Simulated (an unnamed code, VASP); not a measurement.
# InSb: VASP beside the unnamed code

```
In Sb
1.0
     4.64494    0.00000    0.00000
    -2.32247    4.02263    0.00000
     0.00000    0.00000   28.00000
In Sb
1 1
Cartesian
  0.0000 2.6818 14.3873
  2.3225 1.3409 13.6127
```

Alike in both runs: functional PBE; dispersion D3(BJ); k mesh 12 × 12 × 1; occupations gaussian, width 0.1 eV; no spin polarisation.

The unnamed code relaxed the structure, and its values are those at the end. VASP's run is a single point on that final structure, the one shown.

```csv
,VASP,unnamed code
version,VASP 6.6.1,unnamed code
potentials or method,"VASP PAW PBE potentials, release 64 (In_d, Sb), cutoff 400 eV","scalar-relativistic, plane waves, PAW"
valence electrons in the cell,18,28
```

|  | VASP | unnamed code | unnamed code less VASP |
| --- | --- | --- | --- |
| gap on the k mesh at the Fermi level (eV) | 0.75 | 0.76 | +0.016 |
| least direct gap on the mesh (eV) | 0.75 | 0.76 | +0.016 |

VASP's potentials hold 18 valence electrons a cell and the unnamed code's 28, so a difference there can come from the potentials and not from the codes.

Spin-orbit coupling is off throughout.

How long it took:

- unnamed code: 146 s of wall time on 1 thread of an Arm Neoverse V1, started by `dft run input.yaml --threads 1 --pin off --max-ram 2560MiB --backend cpu --events-out ev --progress --plain --runs-dir out`.

Each time is that of a single run on a shared host, so it is rough. The unnamed code's time covers its whole relaxation, of 6 steps. The unnamed code was a development build.
